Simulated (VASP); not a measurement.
# Co (Fm-3m) in VASP: a series of runs

Runs on Co. Level: PBE. Tasks: single point.

Everything below comes from runs of VASP 6.6.1. Logs are shortened: lines on timing, memory, paths and dates and some standing lists are left out, and cuts for length are marked.

## 1. The cell of the first run

It takes space group Fm-3m (No. 225, cubic). The conventional cell has a = 3.455 Å, b = 3.455 Å, c = 3.455 Å, α = 90.00°, β = 90.00°, γ = 90.00°. Co (site symmetry m-3m) has 12 Co at 2.44 Å within 3.2 Å.

## 2. Single point, PBE

INCAR reads:

```
PREC = Accurate ; ENCUT = 600
EDIFF = 1E-6 ; ISMEAR = -1
SIGMA = 0.1 ; LREAL = False
LASPH = True ; NELM = 120
ALGO = Normal ; ISIF = 2
LWAVE = False ; LCHARG = False
GGA = PE ; NBANDS = 10
GGA_COMPAT = False
```

KPOINTS reads:

```
regular mesh
0
Gamma
  4 4 4
```

POSCAR reads:

```
Co
1.0
   -1.7276498951      0.0000000000      1.7276498951
    0.0000000000      1.7276498951      1.7276498951
   -1.7276498951      1.7276498951      0.0000000000
Co
1
Direct
    0.0000000000      0.0000000000      0.0000000000
```

Potentials or basis: VASP PAW PBE potentials, release 64 (Co).

The run is started by

```console
> cat potpaw_PBE.64/Co/POTCAR > POTCAR
> mpirun -np 1 vasp_std > vasp.out
```

OUTCAR:

```text
PREC = Accurate
   ENCUT = 600
   EDIFF = 1E-6
   ISMEAR = -1
   LREAL = False
   LASPH = True
   NELM = 120
   ISIF = 2
   GGA = PE

 ion  position               nearest neighbor table
   1  0.000  0.000  0.000-

  LATTYP: Found a face centered cubic cell.
 ALAT       =     3.4552997902

  Lattice vectors:

 A1 = (  -1.7276498951,   0.0000000000,   1.7276498951)
 A2 = (   0.0000000000,   1.7276498951,   1.7276498951)
 A3 = (  -1.7276498951,   1.7276498951,   0.0000000000)

Analysis of symmetry for initial positions (statically):
=====================================================================
 Subroutine PRICEL returns:
 Original cell was already a primitive cell.

 Routine SETGRP: Setting up the symmetry group for a
 face centered cubic supercell.

 Subroutine GETGRP returns: Found 48 space group operations
 (whereof 48 operations were pure point group operations)
 out of a pool of 48 trial point group operations.

The static configuration has the point symmetry O_h .

Analysis of symmetry for dynamics (positions and initial velocities):
=====================================================================
 Subroutine PRICEL returns:
 Original cell was already a primitive cell.

 Routine SETGRP: Setting up the symmetry group for a
 face centered cubic supercell.

 Subroutine GETGRP returns: Found 48 space group operations
 (whereof 48 operations were pure point group operations)
 out of a pool of 48 trial point group operations.

The dynamic configuration has the point symmetry O_h .

 Subroutine INISYM returns: Found 48 space group operations
 (whereof 48 operations are pure point group operations),
 and found     1 'primitive' translations

----------------------------------------------------------------------------------------

                                     Primitive cell

  volume of cell :      10.3133

  direct lattice vectors                    reciprocal lattice vectors
    -1.727649895  0.000000000  1.727649895    -0.289410488 -0.289410488  0.289410488
     0.000000000  1.727649895  1.727649895     0.289410488  0.289410488  0.289410488
    -1.727649895  1.727649895  0.000000000    -0.289410488  0.289410488 -0.289410488

  length of vectors
     2.443265913  2.443265913  2.443265913     0.501273670  0.501273670  0.501273670

  position of ions in fractional coordinates (direct lattice)
     0.000000000  0.000000000  0.000000000

  ion indices of the primitive-cell ions
   primitive index   ion index
                 1           1

----------------------------------------------------------------------------------------

 KPOINTS: regular mesh

Automatic generation of k-mesh.
 Grid dimensions read from file:
 generate k-points for:    4    4    4

 Generating k-lattice:

  Cartesian coordinates                     Fractional coordinates (reciprocal lattice)
    -0.072352622 -0.072352622  0.072352622     0.250000000  0.000000000  0.000000000
     0.072352622  0.072352622  0.072352622     0.000000000  0.250000000  0.000000000
    -0.072352622  0.072352622 -0.072352622     0.000000000  0.000000000  0.250000000

  Length of vectors
     0.125318418  0.125318418  0.125318418

  Shift w.r.t. Gamma in fractional coordinates (k-lattice)
     0.000000000  0.000000000  0.000000000

 Subroutine IBZKPT returns following result:
 ===========================================

 Found      8 irreducible k-points:

 Following reciprocal coordinates:
            Coordinates               Weight
  0.000000  0.000000  0.000000      1.000000
  0.250000  0.000000  0.000000      8.000000
  0.500000  0.000000  0.000000      4.000000
  0.250000  0.250000  0.000000      6.000000
  0.500000  0.250000  0.000000     24.000000
 -0.250000  0.250000  0.000000     12.000000
  0.500000  0.500000  0.000000      3.000000
 -0.250000  0.500000  0.250000      6.000000
   k-points           NKPTS =      8   k-points in BZ     NKDIM =      8   number of bands    NBANDS=     10
   number of dos      NEDOS =    301   number of ions     NIONS =      1
   total plane-waves  NPLWV =   8000
   dimension x,y,z NGX =    20 NGY =   20 NGZ =   20
   dimension x,y,z NGXF=    40 NGYF=   40 NGZF=   40
   ions per type =               1
   NGX,Y,Z   is equivalent  to a cutoff of  13.61, 13.61, 13.61 a.u.
   NGXF,Y,Z  is equivalent  to a cutoff of  27.22, 27.22, 27.22 a.u.
 SYSTEM =  unknown system
   PREC   = accura    normal or accurate (medium, high low for compatibility)
   ISTART =      0    job   : 0-new  1-cont  2-samecut
   ICHARG =      2    charge: 1-file 2-atom 10-const
   ISPIN  =      1    spin polarized calculation?
   LNONCOLLINEAR =      F non collinear calculations
   LSORBIT =      F    spin-orbit coupling
   LASPH  =      T    aspherical Exc in radial PAW
   ENCUT  =  600.0 eV  44.10 Ry    6.64 a.u.   4.88  4.88  4.88*2*pi/ulx,y,z
   NELM   =    120;   NELMIN=  2; NELMDL= -5     # of ELM steps
   EDIFF  = 0.1E-05   stopping-criterion for ELM
   LREAL  =      F    real-space projection
   EDIFFG = 0.1E-04   stopping-criterion for IOM
   NSW    =      0    number of steps for IOM
   IBRION =     -1    ionic relax: 0-MD 1-quasi-New 2-CG
   NFREE  =      0    steps in history (QN), initial steepest desc. (CG)
   ISIF   =      2    stress and relaxation
   ISYM   =      2    0-nonsym 1-usesym 2-fastsym
   POTIM  = 0.5000    time-step for ionic-motion
   TEBEG  =    0.0;   TEEND  =   0.0 temperature during run
   PSTRESS=    0.0 pullay stress
   NELECT =       9.0000    total number of electrons
   NUPDOWN=      -1.0000    fix difference up-down
   EMIN   =  10.00;   EMAX   =-10.00  energy-range for DOS
   EFERMI =   0.00;   METHOD = LEGACY
   ISMEAR =    -1;   SIGMA  =   0.10  broadening in eV -4-tet -1-fermi 0-gaus
   EFERMI_NEDOS =   21; number of points for ismear=-14 and -15
   IALGO  =     38    algorithm
   IMIX   =      4    mixing-type and parameters
     AMIX     =   0.40;   BMIX     =  1.00
     AMIX_MAG =   1.60;   BMIX_MAG =  1.00
  volume/ion in A,a.u.               =      10.31        69.60
  Fermi-wavevector in a.u.,A,eV,Ry     =   1.564432  2.956347 33.299530  2.447446
  Thomas-Fermi vector in A             =   2.667056
   LORBIT       =      0    0 simple, 1 ext, 2 COOP (PROOUT), +10 PAW based schemes
   GGA     = PE    functional components
   LHFCALC =     F    Hartree Fock is set to
   AEXX    =    0.0000 exact exchange contribution
   IVDW    =     0    specifies the selected vdW correction
   LEPSILON=     F    determine dielectric tensor
   LRPA    =     F    only Hartree local field effects (RPA)
 non-spin polarized calculation
  energy-cutoff  :      600.00
  volume of cell :       10.31
 maximum number of plane-waves:       360
   NGX =  9   NGY =  9   NGZ =  9

 number of electron       9.0000002 magnetization

 Free energy of the ion-electron system (eV)
  ---------------------------------------------------
  ext. energy  EPLUGINS =         0.00000000
  ---------------------------------------------------
  free energy    TOTEN  =        -7.05138853 eV

  energy without entropy =       -7.01648754  energy(sigma->0) =       -7.03393804

 E-fermi :  10.7847     XC(G=0): -13.7197

 val. band max:       10.7433902207   @ k =   0.5000   0.0000   0.0000
 cond. band min:      11.1893268901   @ k =   0.5000   0.5000   0.0000
 fundamental gap:      0.4459366694
 Fermi energy:        10.7847491994

 k-point     1 :       0.0000    0.0000    0.0000
  band No.  band energies     occupation
      1       1.7728      2.00000
      2       8.9556      2.00000
      3       8.9556      2.00000
      4       8.9556      2.00000
      5      10.2995      1.98450
      6      10.2995      1.98450
      7      34.3975      0.00000
      8      39.3646      0.00000
      9      39.3646      0.00000
     10      39.3646      0.00000

 k-point     2 :       0.2500    0.0000    0.0000
  band No.  band energies     occupation
      1       4.0971      2.00000
      2       8.4987      2.00000
      3       9.1972      2.00000
      4       9.1972      2.00000
      5      10.4124      1.95283
      6      10.4124      1.95283
      7      26.5178      0.00000
      8      34.7324      0.00000
      9      37.7652      0.00000
     10      37.7652      0.00000

 k-point     3 :       0.5000    0.0000    0.0000
  band No.  band energies     occupation
      1       6.0250      2.00000
      2       8.8873      2.00000
      3       8.8873      2.00000
      4      10.7434      1.20390
      5      11.2111      0.02775
      6      11.2111      0.02775
      7      18.0823      0.00000
      8      32.9677      0.00000
      9      37.0555      0.00000
     10      37.0555      0.00000

 k-point     4 :       0.2500    0.2500    0.0000
  band No.  band energies     occupation
      1       4.7518      2.00000
      2       7.7754      2.00000
      3       9.5014      1.99999
      4      10.0009      1.99921
      5      10.0009      1.99921
      6      10.7353      1.24255
      7      31.3887      0.00000
      8      31.3887      0.00000
      9      31.6231      0.00000
     10      32.6085      0.00000

 k-point     5 :       0.5000    0.2500    0.0000
  band No.  band energies     occupation
      1       6.8240      2.00000
      2       7.5597      2.00000
      3       8.9346      2.00000
      4       9.9599      1.99948
      5      11.2777      0.01436
      6      14.0620      0.00000
      7      20.5270      0.00000
      8      26.6260      0.00000
      9      30.2412      0.00000
     10      33.8598      0.00000

 k-point     6 :      -0.2500    0.2500    0.0000
  band No.  band energies     occupation
      1       6.7476      2.00000
      2       8.1093      2.00000
      3       8.3961      2.00000
      4       9.7280      1.99995
      5      10.2675      1.98873
      6      12.8933      0.00000
      7      23.6109      0.00000
      8      25.0030      0.00000
      9      35.2693      0.00000
     10      35.3701      0.00000

 k-point     7 :       0.5000    0.5000    0.0000
  band No.  band energies     occupation
      1       6.0495      2.00000
      2       6.7243      2.00000
      3      11.1893      0.03439
      4      11.4421      0.00279
      5      11.4421      0.00279
      6      13.6963      0.00000
      7      21.5821      0.00000
      8      26.5803      0.00000
      9      26.5803      0.00000
     10      31.8911      0.00000

 k-point     8 :      -0.2500    0.5000    0.2500
  band No.  band energies     occupation
      1       7.0955      2.00000
      2       8.1027      2.00000
      3       8.1027      2.00000
      4      10.1865      1.99497
      5      11.4436      0.00275
      6      19.6185      0.00000
      7      19.6185      0.00000
      8      21.8840      0.00000
      9      23.5295      0.00000
     10      42.2172      0.00000

------------------------ aborting loop because EDIFF is reached ----------------------------------------

  FORCE on cell =-STRESS in cart. coord.  units (eV):
  Direction    XX          YY          ZZ          XY          YZ          ZX
  --------------------------------------------------------------------------------------
  -------------------------------------------------------------------------------------
  Total       -0.3572961     -0.3572961     -0.3572961      0.0000000     -0.0000000      0.0000000
  in kB      -55.5062129    -55.5062129    -55.5062129      0.0000000     -0.0000000      0.0000000
  external PRESSURE =     -55.5062129 kB  Pullay stress =       0.0000000 kB

 VOLUME and BASIS-vectors are now :
 -----------------------------------------------------------------------------
  energy-cutoff  :      600.00
  volume of cell :       10.31
      direct lattice vectors                 reciprocal lattice vectors
    -1.727649895  0.000000000  1.727649895    -0.289410488 -0.289410488  0.289410488
     0.000000000  1.727649895  1.727649895     0.289410488  0.289410488  0.289410488
    -1.727649895  1.727649895  0.000000000    -0.289410488  0.289410488 -0.289410488

 POSITION                                       TOTAL-FORCE (eV/Angst)
 -----------------------------------------------------------------------------------
      0.00000      0.00000      0.00000         0.000000     -0.000000     -0.000000
 -----------------------------------------------------------------------------------
    total drift:                                0.000000     -0.000000     -0.000000

  FREE ENERGIE OF THE ION-ELECTRON SYSTEM (eV)
  ---------------------------------------------------
  free  energy   TOTEN  =        -7.0513885260 eV

  energy  without entropy=       -7.0164875443  energy(sigma->0) =       -7.03393804
```

Run time: 5 s. Hardware: 1 thread of AMD EPYC 7R13, shared host; peak memory 0.09 GiB.

Results:

```yaml
Free_energy: -7.0514 eV
Pressure: -5.6 GPa
```

Caveat: the k points lie up to 0.79 Å⁻¹ apart; the run has no spin polarisation.

## 3. Single point, PBE

INCAR reads:

```
SYSTEM = Co
PREC     = Accurate       ! precision mode
ENCUT    = 600            ! plane-wave cutoff, eV
EDIFF    = 1E-6           ! SCF threshold, eV
ISMEAR   = -1             ! smearing method
SIGMA    = 0.1            ! smearing width, eV
LREAL    = .FALSE.        ! projectors in reciprocal space
LASPH    = .TRUE.         ! aspherical terms in the spheres
NELM     = 120            ! most SCF steps
ALGO     = Normal         ! electronic algorithm
ISIF     = 2              ! what is computed and relaxed
LWAVE    = .FALSE.        ! write WAVECAR
LCHARG   = .TRUE.         ! write CHGCAR
GGA      = PE             ! functional
LELF     = .TRUE.         ! ELF
LVHAR    = .TRUE.       
NBANDS   = 10             ! bands
GGA_COMPAT= .FALSE.
```

KPOINTS reads:

```
Automatic mesh
0
G
  4 4 4
  0 0 0
```

POSCAR is that of step 2.

Potentials or basis: VASP PAW PBE potentials, release 64 (Co).

The run is started by

```console
> cat potpaw_PBE.64/Co/POTCAR > POTCAR
> mpirun -np 1 vasp_std > vasp.out
```

OUTCAR:

```text
SYSTEM = Co
   PREC = Accurate
   ENCUT = 600
   EDIFF = 1E-6
   ISMEAR = -1
   LREAL = .FALSE.
   LASPH = .TRUE.
   NELM = 120
   ISIF = 2
   GGA = PE

 ion  position               nearest neighbor table
   1  0.000  0.000  0.000-

  LATTYP: Found a face centered cubic cell.
 ALAT       =     3.4552997902

  Lattice vectors:

 A1 = (  -1.7276498951,   0.0000000000,   1.7276498951)
 A2 = (   0.0000000000,   1.7276498951,   1.7276498951)
 A3 = (  -1.7276498951,   1.7276498951,   0.0000000000)

Analysis of symmetry for initial positions (statically):
=====================================================================
 Subroutine PRICEL returns:
 Original cell was already a primitive cell.

 Routine SETGRP: Setting up the symmetry group for a
 face centered cubic supercell.

 Subroutine GETGRP returns: Found 48 space group operations
 (whereof 48 operations were pure point group operations)
 out of a pool of 48 trial point group operations.

The static configuration has the point symmetry O_h .

[... 143 lines left out ...]
 cond. band min:      11.1893268901   @ k =   0.5000   0.5000   0.0000
 fundamental gap:      0.4459366694
 Fermi energy:        10.7847491994

 k-point     1 :       0.0000    0.0000    0.0000
  band No.  band energies     occupation
      1       1.7728      2.00000
      2       8.9556      2.00000
      3       8.9556      2.00000
      4       8.9556      2.00000
      5      10.2995      1.98450
      6      10.2995      1.98450
      7      34.3975      0.00000
      8      39.3646      0.00000
      9      39.3646      0.00000
     10      39.3646      0.00000
[... 79 lines left out ...]
 k-point     8 :      -0.2500    0.5000    0.2500
  band No.  band energies     occupation
      1       7.0955      2.00000
      2       8.1027      2.00000
      3       8.1027      2.00000
      4      10.1865      1.99497
      5      11.4436      0.00275
      6      19.6185      0.00000
      7      19.6185      0.00000
      8      21.8840      0.00000
      9      23.5295      0.00000
     10      42.2172      0.00000

------------------------ aborting loop because EDIFF is reached ----------------------------------------

  FORCE on cell =-STRESS in cart. coord.  units (eV):
  Direction    XX          YY          ZZ          XY          YZ          ZX
  --------------------------------------------------------------------------------------
  -------------------------------------------------------------------------------------
  Total       -0.3572961     -0.3572961     -0.3572961      0.0000000     -0.0000000      0.0000000
  in kB      -55.5062129    -55.5062129    -55.5062129      0.0000000     -0.0000000      0.0000000
  external PRESSURE =     -55.5062129 kB  Pullay stress =       0.0000000 kB

 VOLUME and BASIS-vectors are now :
 -----------------------------------------------------------------------------
  energy-cutoff  :      600.00
  volume of cell :       10.31
      direct lattice vectors                 reciprocal lattice vectors
    -1.727649895  0.000000000  1.727649895    -0.289410488 -0.289410488  0.289410488
     0.000000000  1.727649895  1.727649895     0.289410488  0.289410488  0.289410488
    -1.727649895  1.727649895  0.000000000    -0.289410488  0.289410488 -0.289410488

 POSITION                                       TOTAL-FORCE (eV/Angst)
 -----------------------------------------------------------------------------------
      0.00000      0.00000      0.00000         0.000000     -0.000000     -0.000000
 -----------------------------------------------------------------------------------
    total drift:                                0.000000     -0.000000     -0.000000

  FREE ENERGIE OF THE ION-ELECTRON SYSTEM (eV)
  ---------------------------------------------------
  free  energy   TOTEN  =        -7.0513885260 eV

  energy  without entropy=       -7.0164875443  energy(sigma->0) =       -7.03393804
```

Wall time 4.6 s (1 thread of AMD EPYC 7R13, shared host); peak memory 0.09 GiB.

Results:

| Item | Value |
| --- | --- |
| Free energy | -7.0514 eV |
| Pressure | -5.6 GPa |

Levels at points of the mesh, in eV from the Fermi level:
```csv
k point,band 1,band 2,band 3,band 4,band 5,band 6,band 7,band 8
"(0.00, 0.00, 0.00)",-9.01,-1.83,-1.83,-1.83,-0.49,-0.49,23.61,28.58
"(0.50, 0.00, 0.00)",-4.76,-1.90,-1.90,-0.04,0.43,0.43,7.30,22.18
"(0.50, 0.50, 0.00)",-4.74,-4.06,0.40,0.66,0.66,2.91,10.80,15.80
```

Caveat: the k points lie up to 0.79 Å⁻¹ apart; the run has no spin polarisation. Spin polarisation is off, so any magnetic state and its effect on volume and gap are missing.
